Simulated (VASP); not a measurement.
# LaNiI (P4/mmm) in VASP: further runs, part 2 of 3

VASP 6.6.1.

## 3. Single point, PBE, collinear spin, ferromagnetic start

This run uses another cell than the first one, of 30.30 Å³/atom.

Contents of INCAR:

```
ALGO = Fast
EDIFF = 1E-6
ENCUT = 520
GGA = PE
ISIF = 2
ISMEAR = 0
ISPIN = 2
LASPH = True
LCHARG = False
LMAXMIX = 6
LORBIT = 11
LREAL = False
LWAVE = False
MAGMOM = 0 2 0
NBANDS = 25
NELM = 150
PREC = Accurate
SIGMA = 0.1
```

Contents of KPOINTS:

```
k-points
0
Gamma
  4 4 4
```

Contents of POSCAR:

```
LaNiI
1.0
    4.3852507200      0.0000000000      0.0000000000
    0.0000000000      4.3852507200      0.0000000000
    0.0000000000      0.0000000000      4.7266068100
La Ni I
1 1 1
Direct
    0.0000000000      0.0000000000      0.0000000000
    0.5000000000      0.5000000000      0.0000000000
    0.5000000000      0.5000000000      0.5000000000
```

Potentials or basis: VASP PAW PBE potentials, release 64 (La, Ni, I).

The run is started by

```sh
> cat potpaw_PBE.64/La/POTCAR potpaw_PBE.64/Ni/POTCAR potpaw_PBE.64/I/POTCAR > POTCAR
> mpirun -np 1 vasp_std > vasp.out
```

OUTCAR:

```text
EDIFF = 1E-6
   ENCUT = 520
   GGA = PE
   ISIF = 2
   ISMEAR = 0
   ISPIN = 2
   LASPH = True
   LORBIT = 11
   LREAL = False
   NELM = 150
   PREC = Accurate

 ion  position               nearest neighbor table
   1  0.000  0.000  0.000-   2 3.10   2 3.10   2 3.10   2 3.10
   2  0.500  0.500  0.000-   3 2.36   3 2.36   1 3.10   1 3.10   1 3.10   1 3.10
   3  0.500  0.500  0.500-   2 2.36   2 2.36

  LATTYP: Found a simple tetragonal cell.
 ALAT       =     4.3852507200
 C/A-ratio  =     1.0778418640

  Lattice vectors:

 A1 = (   4.3852507200,   0.0000000000,   0.0000000000)
 A2 = (   0.0000000000,   4.3852507200,   0.0000000000)
 A3 = (   0.0000000000,   0.0000000000,   4.7266068100)

Analysis of symmetry for initial positions (statically):
=====================================================================
 Subroutine PRICEL returns:
 Original cell was already a primitive cell.

 Routine SETGRP: Setting up the symmetry group for a
 simple tetragonal supercell.

 Subroutine GETGRP returns: Found 16 space group operations
 (whereof 16 operations were pure point group operations)
 out of a pool of 16 trial point group operations.

The static configuration has the point symmetry D_4h.

Analysis of symmetry for dynamics (positions and initial velocities):
=====================================================================
 Subroutine PRICEL returns:
 Original cell was already a primitive cell.

 Routine SETGRP: Setting up the symmetry group for a
 simple tetragonal supercell.

 Subroutine GETGRP returns: Found 16 space group operations
 (whereof 16 operations were pure point group operations)
 out of a pool of 16 trial point group operations.

The dynamic configuration has the point symmetry D_4h.

Analysis of structural, dynamic, and magnetic symmetry:
[... 153 lines left out ...]
  ---------------------------------------------------
  free energy    TOTEN  =       -12.42540643 eV

  energy without entropy =      -12.41285838  energy(sigma->0) =      -12.41913241

 E-fermi :   7.3100     XC(G=0):  -9.3203

 val. band max:        7.2553515797   @ k =   0.0000   0.0000   0.2500
 cond. band min:       7.3140192203   @ k =   0.5000   0.2500   0.0000
 fundamental gap:      0.0586676407
 Fermi energy:         7.3099864839

 spin component 1

 k-point     1 :       0.0000    0.0000    0.0000
  band No.  band energies     occupation
      1     -26.3279      1.00000
      2     -10.0663      1.00000
      3      -9.8823      1.00000
      4      -9.8823      1.00000
      5      -7.9140      1.00000
      6       1.8156      1.00000
[... 493 lines left out ...]
     24       9.7932      0.00000
     25      10.6141      0.00000
 Fermi energy:         7.3099864839

 spin component 2

 k-point     1 :       0.0000    0.0000    0.0000
  band No.  band energies     occupation
      1     -26.3914      1.00000
      2     -10.1973      1.00000
      3      -9.9574      1.00000
      4      -9.9574      1.00000
      5      -7.9152      1.00000
      6       1.8041      1.00000
[... 493 lines left out ...]
     24       9.7254      0.00000
     25      10.3690      0.00000

------------------------ aborting loop because EDIFF is reached ----------------------------------------

  FORCE on cell =-STRESS in cart. coord.  units (eV):
  Direction    XX          YY          ZZ          XY          YZ          ZX
  --------------------------------------------------------------------------------------
  -------------------------------------------------------------------------------------
  Total       -3.4484086     -3.4484086      4.3696974      0.0000000     -0.0000000      0.0000000
  in kB      -60.7842373    -60.7842373     77.0235648      0.0000000     -0.0000000      0.0000000
  external PRESSURE =     -14.8483032 kB  Pullay stress =       0.0000000 kB

 VOLUME and BASIS-vectors are now :
 -----------------------------------------------------------------------------
  energy-cutoff  :      520.00
  volume of cell :       90.89
      direct lattice vectors                 reciprocal lattice vectors
     4.385250720  0.000000000  0.000000000     0.228037133  0.000000000  0.000000000
     0.000000000  4.385250720  0.000000000     0.000000000  0.228037133  0.000000000
     0.000000000  0.000000000  4.726606810     0.000000000  0.000000000  0.211568265

 POSITION                                       TOTAL-FORCE (eV/Angst)
 -----------------------------------------------------------------------------------
      0.00000      0.00000      0.00000         0.000000      0.000000      0.000000
      2.19263      2.19263      0.00000         0.000000      0.000000      0.000000
      2.19263      2.19263      2.36330         0.000000      0.000000      0.000000
 -----------------------------------------------------------------------------------
    total drift:                                0.000000      0.000000     -0.000000

  FREE ENERGIE OF THE ION-ELECTRON SYSTEM (eV)
  ---------------------------------------------------
  free  energy   TOTEN  =       -12.4254064290 eV

  energy  without entropy=      -12.4128583849  energy(sigma->0) =      -12.41913241

 total charge

# of ion       s       p       d       f       tot
--------------------------------------------------
    1        2.018   5.605   0.687   0.147   8.456
    2        0.510   0.369   8.523   0.000   9.402
    3        1.506   2.697   0.111   0.000   4.314
--------------------------------------------------
tot          4.034   8.671   9.320   0.147  22.172

 magnetization (x)

# of ion       s       p       d       f       tot
--------------------------------------------------
    1       -0.003  -0.003  -0.110  -0.015  -0.131
    2       -0.001  -0.019   0.017   0.000  -0.004
    3       -0.000   0.009  -0.004   0.000   0.005
--------------------------------------------------
tot         -0.004  -0.013  -0.097  -0.015  -0.130
```

stdout:

```text
POSCAR found type information on POSCAR LaNiI
 POSCAR found :  3 types and       3 ions
 scaLAPACK will be used
 LDA part: xc-table for (Slater+PW92), standard interpolation
 POSCAR, INCAR and KPOINTS ok, starting setup
 FFT: planning ... GRIDC
 FFT: planning ... GRID_SOFT
 FFT: planning ... GRID
 WAVECAR not read
 entering main loop
WARNING in EDDRMM: call to ZHEGV failed, returncode =   6  3      7
WARNING in EDDRMM: call to ZHEGV failed, returncode =   6  3     15
WARNING in EDDRMM: call to ZHEGV failed, returncode =   6  3     16
```

Run time: 4.7 min. Hardware: 1 thread of Oxide Virtual Turin-like, shared host; peak memory 0.27 GiB.

What came out:

* Free energy: -12.4254 eV
* Pressure: -1.5 GPa
* Net moment: -0.36 μB per cell
* Site moments: La -0.13; Ni -0.00; I +0.01 μB
* Valence electrons inside the program's atomic spheres: La 8.46; Ni 9.40; I 4.31

Stress tensor (GPa, compression positive):
```
-6.08  0.00  0.00
 0.00 -6.08  0.00
 0.00  0.00  7.70
```

Caveat: the stress differs along the axes, from -6 to 8 GPa; spin-orbit coupling is left out, which moves the levels of the heavy elements.

## 4. Single point, PBE

This run uses another cell than the first one, of 28.35 Å³/atom.

Contents of INCAR:

```
PREC     = Accurate       # precision mode
ENCUT    = 520            # plane-wave cutoff, eV
EDIFF    = 1E-6           # SCF threshold, eV
ISMEAR   = 0              # smearing method
SIGMA    = 0.1            # smearing width, eV
LREAL    = False          # projectors in reciprocal space
LASPH    = True           # aspherical terms in the spheres
NELM     = 60             # most SCF steps
ALGO     = Fast           # electronic algorithm
ISIF     = 2              # what is computed and relaxed
LWAVE    = False          # write WAVECAR
LCHARG   = False          # write CHGCAR
GGA      = PE             # functional
NBANDS   = 21             # bands
```

Contents of KPOINTS:

```
regular mesh
0
Gamma
  12 12 8
```

Contents of POSCAR:

```
LaNiI
1.0
    3.9736123278      0.0000000000      0.0000000000
    0.0000000000      3.9736123278      0.0000000000
    0.0000000000      0.0000000000      5.3873260498
La Ni I
1 1 1
Direct
    0.0000000000      0.0000000000      0.0000000000
    0.5000000000      0.5000000000      0.0000000000
    0.5000000000      0.5000000000      0.5000000000
```

Potentials or basis: VASP PAW PBE potentials, release 64 (La, Ni, I).

The run is started by

```sh
> cat potpaw_PBE.64/La/POTCAR potpaw_PBE.64/Ni/POTCAR potpaw_PBE.64/I/POTCAR > POTCAR
> mpirun -np 1 vasp_std > vasp.out
```

OUTCAR:

```text
PREC = Accurate
   ENCUT = 520
   EDIFF = 1E-6
   ISMEAR = 0
   LREAL = False
   LASPH = True
   NELM = 60
   ISIF = 2
   GGA = PE

 ion  position               nearest neighbor table
   1  0.000  0.000  0.000-   2 2.81   2 2.81   2 2.81   2 2.81
   2  0.500  0.500  0.000-   3 2.69   3 2.69   1 2.81   1 2.81   1 2.81   1 2.81
   3  0.500  0.500  0.500-   2 2.69   2 2.69

  LATTYP: Found a simple tetragonal cell.
 ALAT       =     3.9736123278
 C/A-ratio  =     1.3557754520

  Lattice vectors:

 A1 = (   3.9736123278,   0.0000000000,   0.0000000000)
 A2 = (   0.0000000000,   3.9736123278,   0.0000000000)
 A3 = (   0.0000000000,   0.0000000000,   5.3873260498)

Analysis of symmetry for initial positions (statically):
=====================================================================
 Subroutine PRICEL returns:
 Original cell was already a primitive cell.

 Routine SETGRP: Setting up the symmetry group for a
 simple tetragonal supercell.

 Subroutine GETGRP returns: Found 16 space group operations
 (whereof 16 operations were pure point group operations)
 out of a pool of 16 trial point group operations.

The static configuration has the point symmetry D_4h.

Analysis of symmetry for dynamics (positions and initial velocities):
=====================================================================
 Subroutine PRICEL returns:
 Original cell was already a primitive cell.

 Routine SETGRP: Setting up the symmetry group for a
 simple tetragonal supercell.

 Subroutine GETGRP returns: Found 16 space group operations
 (whereof 16 operations were pure point group operations)
 out of a pool of 16 trial point group operations.

The dynamic configuration has the point symmetry D_4h.

 Subroutine INISYM returns: Found 16 space group operations
 (whereof 16 operations are pure point group operations),
 and found     1 'primitive' translations

----------------------------------------------------------------------------------------

                                     Primitive cell

  volume of cell :      85.0637

  direct lattice vectors                    reciprocal lattice vectors
     3.973612328  0.000000000  0.000000000     0.251660182  0.000000000  0.000000000
     0.000000000  3.973612328  0.000000000     0.000000000  0.251660182  0.000000000
     0.000000000  0.000000000  5.387326050     0.000000000  0.000000000  0.185620842

  length of vectors
     3.973612328  3.973612328  5.387326050     0.251660182  0.251660182  0.185620842

  position of ions in fractional coordinates (direct lattice)
     0.000000000  0.000000000  0.000000000
     0.500000000  0.500000000  0.000000000
     0.500000000  0.500000000  0.500000000

  ion indices of the primitive-cell ions
   primitive index   ion index
                 1           1
                 2           2
                 3           3

----------------------------------------------------------------------------------------

 KPOINTS: regular mesh

Automatic generation of k-mesh.
 Grid dimensions read from file:
 generate k-points for:   12   12    8

 Generating k-lattice:

  Cartesian coordinates                     Fractional coordinates (reciprocal lattice)
     0.020971682  0.000000000  0.000000000     0.083333333  0.000000000  0.000000000
     0.000000000  0.020971682  0.000000000     0.000000000  0.083333333  0.000000000
     0.000000000  0.000000000  0.023202605     0.000000000  0.000000000  0.125000000

  Length of vectors
     0.020971682  0.020971682  0.023202605

  Shift w.r.t. Gamma in fractional coordinates (k-lattice)
     0.000000000  0.000000000  0.000000000

 Subroutine IBZKPT returns following result:
 ===========================================

 Found    140 irreducible k-points:

 Following reciprocal coordinates:
            Coordinates               Weight
  0.000000  0.000000  0.000000      1.000000
  0.083333  0.000000  0.000000      4.000000
  0.166667  0.000000  0.000000      4.000000
  0.250000  0.000000  0.000000      4.000000
  0.333333  0.000000  0.000000      4.000000
  0.416667  0.000000  0.000000      4.000000
[... 16 lines left out ...]
  0.333333  0.333333  0.000000      4.000000
  0.416667  0.333333  0.000000      8.000000
 [... further k-points ...]
   k-points           NKPTS =    140   k-points in BZ     NKDIM =    140   number of bands    NBANDS=     21
   number of dos      NEDOS =    301   number of ions     NIONS =      3
   total plane-waves  NPLWV =  36000
   dimension x,y,z NGX =    30 NGY =   30 NGZ =   40
   dimension x,y,z NGXF=    60 NGYF=   60 NGZF=   80
   ions per type =               1   1   1
   NGX,Y,Z   is equivalent  to a cutoff of  12.55, 12.55, 12.34 a.u.
   NGXF,Y,Z  is equivalent  to a cutoff of  25.10, 25.10, 24.69 a.u.
 SYSTEM =  unknown system
   PREC   = accura    normal or accurate (medium, high low for compatibility)
   ISTART =      0    job   : 0-new  1-cont  2-samecut
   ICHARG =      2    charge: 1-file 2-atom 10-const
   ISPIN  =      1    spin polarized calculation?
   LNONCOLLINEAR =      F non collinear calculations
   LSORBIT =      F    spin-orbit coupling
   LASPH  =      T    aspherical Exc in radial PAW
   ENCUT  =  520.0 eV  38.22 Ry    6.18 a.u.   7.39  7.39 10.02*2*pi/ulx,y,z
   NELM   =     60;   NELMIN=  2; NELMDL= -5     # of ELM steps
   EDIFF  = 0.1E-05   stopping-criterion for ELM
   LREAL  =      F    real-space projection
[... 7 lines left out ...]
   TEBEG  =    0.0;   TEEND  =   0.0 temperature during run
   PSTRESS=    0.0 pullay stress
   NELECT =      28.0000    total number of electrons
   NUPDOWN=      -1.0000    fix difference up-down
   EMIN   =  10.00;   EMAX   =-10.00  energy-range for DOS
   EFERMI =   0.00;   METHOD = LEGACY
   ISMEAR =     0;   SIGMA  =   0.10  broadening in eV -4-tet -1-fermi 0-gaus
   EFERMI_NEDOS =   21; number of points for ismear=-14 and -15
   IALGO  =     68    algorithm
   IMIX   =      4    mixing-type and parameters
     AMIX     =   0.40;   BMIX     =  1.00
     AMIX_MAG =   1.60;   BMIX_MAG =  1.00
  volume/ion in A,a.u.               =      28.35       191.35
  Fermi-wavevector in a.u.,A,eV,Ry     =   1.130350  2.136051 17.384029  1.277690
  Thomas-Fermi vector in A             =   2.267046
   LORBIT       =      0    0 simple, 1 ext, 2 COOP (PROOUT), +10 PAW based schemes
   GGA     = PE    functional components
   LHFCALC =     F    Hartree Fock is set to
   AEXX    =    0.0000 exact exchange contribution
   IVDW    =     0    specifies the selected vdW correction
   LEPSILON=     F    determine dielectric tensor
   LRPA    =     F    only Hartree local field effects (RPA)
 non-spin polarized calculation
 RMM-DIIS sequential band-by-band and
 Gauss-broadening in eV      SIGMA  =   0.10
  energy-cutoff  :      520.00
  volume of cell :       85.06
 maximum number of plane-waves:      2332
 NGX is ok and might be reduce to    30
   NGX = 15   NGY = 15   NGZ = 21

 number of electron      27.9999978 magnetization

 Free energy of the ion-electron system (eV)
  ---------------------------------------------------
  ext. energy  EPLUGINS =         0.00000000
  ---------------------------------------------------
  free energy    TOTEN  =       -13.17588812 eV

  energy without entropy =      -13.17007286  energy(sigma->0) =      -13.17298049

 E-fermi :   7.7235     XC(G=0):  -9.5796

 val. band max:        7.7170355622   @ k =   0.3333   0.1667   0.1250
 cond. band min:       7.7420740131   @ k =   0.3333   0.1667   0.0000
 fundamental gap:      0.0250384509
 Fermi energy:         7.7235283348

 k-point     1 :       0.0000    0.0000    0.0000
  band No.  band energies     occupation
      1     -25.4931      2.00000
      2      -9.4336      2.00000
      3      -9.0213      2.00000
      4      -9.0213      2.00000
      5      -6.8164      2.00000
      6       2.5893      2.00000
[... 13 lines left out ...]
     20       9.5468      0.00000
     21       9.5804      0.00000

 k-point     2 :       0.0833    0.0000    0.0000
  band No.  band energies     occupation
      1     -25.4905      2.00000
      2      -9.4296      2.00000
      3      -9.0660      2.00000
      4      -9.0206      2.00000
      5      -6.7879      2.00000
      6       2.5834      2.00000
[... 13 lines left out ...]
     20       9.4617      0.00000
     21       9.5235      0.00000
[... 487 lines left out ...]
      5      -6.3242      2.00000
      6       2.8137      2.00000
[... 13 lines left out ...]
     20       9.5058      0.00000
     21       9.6380      0.00000

 k-point    24 :       0.4167    0.3333    0.0000
  band No.  band energies     occupation
      1     -25.4332      2.00000
      2      -9.4682      2.00000
      3      -9.3538      2.00000
      4      -9.3352      2.00000
      5      -6.2785      2.00000
      6       2.7092      2.00000
[... 13 lines left out ...]
     20       9.5251      0.00000
     21       9.5983      0.00000

 [... further k-points ...]
[... 5 lines left out ...]
  --------------------------------------------------------------------------------------
  -------------------------------------------------------------------------------------
  Total       -0.2151765     -0.2151765     -0.2689300      0.0000000      0.0000000     -0.0000000
  in kB       -4.0528554     -4.0528554     -5.0653051      0.0000000      0.0000000     -0.0000000
  external PRESSURE =      -4.3903387 kB  Pullay stress =       0.0000000 kB

 VOLUME and BASIS-vectors are now :
 -----------------------------------------------------------------------------
  energy-cutoff  :      520.00
  volume of cell :       85.06
      direct lattice vectors                 reciprocal lattice vectors
     3.973612328  0.000000000  0.000000000     0.251660182  0.000000000  0.000000000
     0.000000000  3.973612328  0.000000000     0.000000000  0.251660182  0.000000000
     0.000000000  0.000000000  5.387326050     0.000000000  0.000000000  0.185620842

 POSITION                                       TOTAL-FORCE (eV/Angst)
 -----------------------------------------------------------------------------------
      0.00000      0.00000      0.00000         0.000000      0.000000      0.000000
      1.98681      1.98681      0.00000         0.000000      0.000000      0.000000
      1.98681      1.98681      2.69366         0.000000      0.000000      0.000000
 -----------------------------------------------------------------------------------
    total drift:                               -0.000000      0.000000     -0.000000

  FREE ENERGIE OF THE ION-ELECTRON SYSTEM (eV)
  ---------------------------------------------------
  free  energy   TOTEN  =       -13.1758881172 eV

  energy  without entropy=      -13.1700728567  energy(sigma->0) =      -13.17298049
```

Wall time 12 min (1 thread of Oxide Virtual Turin-like, shared host); peak memory 0.42 GiB.

Results:

* Free energy: -13.1759 eV
* Pressure: -0.4 GPa
* Band gap on the k mesh: zero (bands 14 and 15 overlap by 2.13 eV)

Levels at points of the mesh, in eV from the Fermi level:
```csv
k point,band 11,band 12,band 13,band 14,band 15,band 16,band 17,band 18
"(0.00, 0.00, 0.00)",-2.77,-2.13,-2.13,-1.66,1.50,1.50,1.50,1.55
"(0.50, 0.00, 0.00)",-2.04,-1.90,-1.78,-1.04,-0.41,1.60,1.69,1.72
"(0.50, 0.50, 0.00)",-2.67,-2.29,-1.86,-1.50,0.03,1.46,1.46,1.78
"(0.00, 0.00, 0.50)",-2.76,-1.38,-1.38,1.25,1.34,1.37,1.45,1.45
"(0.50, 0.00, 0.50)",-1.78,-1.77,-1.54,-1.31,0.16,0.27,1.49,1.64
"(0.50, 0.50, 0.50)",-1.86,-1.75,-1.75,1.43,1.46,1.46,1.64,1.74
```

Caveat: spin-orbit coupling is left out, which moves the levels of the heavy elements; the run has no spin polarisation. Spin polarisation is off, so any magnetic state and its effect on volume and gap are missing.

[end of part 2 of 3]

The gap in the log of VASP goes by the Fermi energy; the results here count the filled bands.